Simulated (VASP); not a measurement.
# C (R-3m) in VASP: single point with r2SCAN

Aim: the single point of C with r2SCAN.

All numbers are computed with VASP 6.6.1; they aren't measurements. Logs are shortened: lines on timing, memory, paths and dates and some standing lists are left out, and cuts for length are marked.

**1. The cell of the first run**

It takes space group R-3m (No. 166, trigonal). Conventional cell: a = 2.458 Å, b = 2.458 Å, c = 6.503 Å, α = 90.00°, β = 90.00°, γ = 120.00°. C (site symmetry 3m) has 4 C at 1.52 to 1.63 Å within 2.0 Å.

**2. Single point, r2SCAN**

The input, POSCAR:

```
C
1.0
    0.0927056575      1.8309367356      1.8309367356
    1.8309367356      0.0927056575      1.8309367356
    1.8309367356      1.8309367356      0.0927056575
C
2
Direct
    0.5000000000      0.5000000000      0.5000000000
    0.7500000000      0.7500000000      0.7500000000
```

The input, INCAR.step1:

```
PREC = Accurate
ENCUT = 1430
ISMEAR = 0
SIGMA = 0.05
LREAL = F
LASPH = T
NELM = 120
NBANDS = 11
GGA = PE
ALGO = Normal
EDIFF = 1E-5
LWAVE = T
LCHARG = F
GGA_COMPAT = F
```

The input, INCAR.step2:

```
PREC = Accurate
ENCUT = 1430
EDIFF = 1E-6
ISMEAR = 0
SIGMA = 0.05
LREAL = F
LASPH = T
NELM = 120
ALGO = Normal
ISIF = 2
LWAVE = F
LCHARG = F
METAGGA = R2SCAN
LMIXTAU = T
NBANDS = 11
ISTART = 1
GGA_COMPAT = F
```

The input, KPOINTS:

```
regular mesh
0
Gamma
  12 12 12
```

Potentials or basis: VASP PAW PBE potentials, release 64 (C_h).

Command:

```console
> cat potpaw_PBE.64/C_h/POTCAR > POTCAR
> cp INCAR.step1 INCAR
> mpirun -np 1 vasp_std > vasp.out
> cp INCAR.step2 INCAR
> mpirun -np 1 vasp_std > vasp.out
```

OUTCAR:

```text
PREC = Accurate
   ENCUT = 1430
   EDIFF = 1E-6
   ISMEAR = 0
   LREAL = F
   LASPH = T
   NELM = 120
   ISIF = 2
   METAGGA = R2SCAN
   ISTART = 1

 ion  position               nearest neighbor table
   1  0.500  0.500  0.500-   2 1.52   2 1.52   2 1.52
   2  0.750  0.750  0.750-   1 1.52   1 1.52   1 1.52

  LATTYP: Found a trigonal (rhomboedric) cell.
 ALAT       =     2.5909945964
 COS(alpha) =     0.5499279885

  Lattice vectors:

 A1 = (   0.0927056575,   1.8309367356,   1.8309367356)
 A2 = (   1.8309367356,   0.0927056575,   1.8309367356)
 A3 = (   1.8309367356,   1.8309367356,   0.0927056575)

Analysis of symmetry for initial positions (statically):
=====================================================================
 Subroutine PRICEL returns:
 Original cell was already a primitive cell.

 Routine SETGRP: Setting up the symmetry group for a
 trigonal (rhombohedral) supercell.

 Subroutine GETGRP returns: Found 12 space group operations
 (whereof  6 operations were pure point group operations)
 out of a pool of 12 trial point group operations.

The static configuration has the point symmetry C_3v.
 The point group associated with its full space group is D_3d.

Analysis of symmetry for dynamics (positions and initial velocities):
=====================================================================
 Subroutine PRICEL returns:
 Original cell was already a primitive cell.

 Routine SETGRP: Setting up the symmetry group for a
 trigonal (rhombohedral) supercell.

 Subroutine GETGRP returns: Found 12 space group operations
 (whereof  6 operations were pure point group operations)
 out of a pool of 12 trial point group operations.

The dynamic configuration has the point symmetry C_3v.
 The point group associated with its full space group is D_3d.

 Subroutine INISYM returns: Found 12 space group operations
 (whereof  6 operations are pure point group operations),
 and found     1 'primitive' translations

----------------------------------------------------------------------------------------

                                     Primitive cell

  volume of cell :      11.3443

  direct lattice vectors                    reciprocal lattice vectors
     0.092705657  1.830936736  1.830936736    -0.294751190  0.280546314  0.280546314
     1.830936736  0.092705657  1.830936736     0.280546314 -0.294751190  0.280546314
     1.830936736  1.830936736  0.092705657     0.280546314  0.280546314 -0.294751190
[... 90 lines left out ...]
   ISIF   =      2    stress and relaxation
   ISYM   =      2    0-nonsym 1-usesym 2-fastsym
   POTIM  = 0.5000    time-step for ionic-motion
   TEBEG  =    0.0;   TEEND  =   0.0 temperature during run
   PSTRESS=    0.0 pullay stress
   NELECT =       8.0000    total number of electrons
   NUPDOWN=      -1.0000    fix difference up-down
   EMIN   =  10.00;   EMAX   =-10.00  energy-range for DOS
   EFERMI =   0.00;   METHOD = LEGACY
   ISMEAR =     0;   SIGMA  =   0.05  broadening in eV -4-tet -1-fermi 0-gaus
   EFERMI_NEDOS =   21; number of points for ismear=-14 and -15
   IALGO  =     38    algorithm
   IMIX   =      4    mixing-type and parameters
     AMIX     =   0.40;   BMIX     =  1.00
     AMIX_MAG =   1.60;   BMIX_MAG =  1.00
  volume/ion in A,a.u.               =       5.67        38.28
  Fermi-wavevector in a.u.,A,eV,Ry     =   1.457178  2.753668 28.890189  2.123369
  Thomas-Fermi vector in A             =   2.574010
   LORBIT       =      0    0 simple, 1 ext, 2 COOP (PROOUT), +10 PAW based schemes
   METAGGA = R2SCAN    functional components
   LHFCALC =     F    Hartree Fock is set to
   AEXX    =    0.0000 exact exchange contribution
   IVDW    =     0    specifies the selected vdW correction
   LEPSILON=     F    determine dielectric tensor
   LRPA    =     F    only Hartree local field effects (RPA)
 non-spin polarized calculation
 Gauss-broadening in eV      SIGMA  =   0.05
  energy-cutoff  :     1430.00
  volume of cell :       11.34
 maximum number of plane-waves:      1418
   NGX = 15   NGY = 15   NGZ = 15

 number of electron       8.0000000 magnetization

 Free energy of the ion-electron system (eV)
  ---------------------------------------------------
  ext. energy  EPLUGINS =         0.00000000
  ---------------------------------------------------
  free energy    TOTEN  =       -19.56420415 eV

  energy without entropy =      -19.56420415  energy(sigma->0) =      -19.56420415

 E-fermi :  11.2686     XC(G=0): -14.2666

 val. band max:       10.9651530839   @ k =   0.0000   0.0000   0.0000
 cond. band min:      14.8847004108   @ k =   0.0000   0.0000   0.0000
 fundamental gap:      3.9195473269
 Fermi energy:        11.2686031688

 k-point     1 :       0.0000    0.0000    0.0000
  band No.  band energies     occupation
      1     -11.7908      2.00000
      2      10.7203      2.00000
      3      10.9652      2.00000
      4      10.9652      2.00000
      5      14.8847      0.00000
      6      17.5911      0.00000
      7      17.5911      0.00000
      8      25.2439      0.00000
      9      31.4682      0.00000
     10      38.3778      0.00000
     11      38.3778      0.00000
[... 309 lines left out ...]
 k-point    24 :      -0.4167    0.1667    0.0000
  band No.  band energies     occupation
      1      -4.9863      2.00000
      2      -2.3456      2.00000
      3       4.9532      2.00000
      4       6.9185      2.00000
      5      18.0847      0.00000
      6      20.9001      0.00000
      7      22.9649      0.00000
      8      27.7755      0.00000
      9      31.4411      0.00000
     10      35.7880      0.00000
     11      37.0803      0.00000

 [... further k-points ...]

------------------------ aborting loop because EDIFF is reached ----------------------------------------

  FORCE on cell =-STRESS in cart. coord.  units (eV):
  Direction    XX          YY          ZZ          XY          YZ          ZX
  --------------------------------------------------------------------------------------
  -------------------------------------------------------------------------------------
  Total        0.0126200      0.0126200      0.0126200     -2.0228952     -2.0228952     -2.0228952
  in kB        1.7823505      1.7823505      1.7823505   -285.6983136   -285.6983136   -285.6983136
  external PRESSURE =       1.7823505 kB  Pullay stress =       0.0000000 kB

 VOLUME and BASIS-vectors are now :
 -----------------------------------------------------------------------------
  energy-cutoff  :     1430.00
  volume of cell :       11.34
      direct lattice vectors                 reciprocal lattice vectors
     0.092705657  1.830936736  1.830936736    -0.294751190  0.280546314  0.280546314
     1.830936736  0.092705657  1.830936736     0.280546314 -0.294751190  0.280546314
     1.830936736  1.830936736  0.092705657     0.280546314  0.280546314 -0.294751190

 POSITION                                       TOTAL-FORCE (eV/Angst)
 -----------------------------------------------------------------------------------
      1.87729      1.87729      1.87729        -0.098450     -0.098450     -0.098450
      2.81593      2.81593      2.81593         0.098450      0.098450      0.098450
 -----------------------------------------------------------------------------------
    total drift:                               -0.000000     -0.000000     -0.000000

  FREE ENERGIE OF THE ION-ELECTRON SYSTEM (eV)
  ---------------------------------------------------
  free  energy   TOTEN  =       -19.5642041534 eV

  energy  without entropy=      -19.5642041534  energy(sigma->0) =      -19.56420415
```

Run time: 1.7 min. Hardware: 1 thread of Intel Xeon 6975P-C (Granite Rapids), shared host; peak memory 0.22 GiB.

Results:

```
Free energy            : -19.5642 eV
Pressure               : 0.2 GPa
Largest force          : 0.171 eV/Å
Band gap on the k mesh : 3.92 eV
```

Forces in eV/Å, atoms in the order of the input:
```
C   -0.098 -0.098 -0.098
C    0.098  0.098  0.098
```

Caveat: the PAW data sets were made with another functional, which shifts forces and pressure a little.
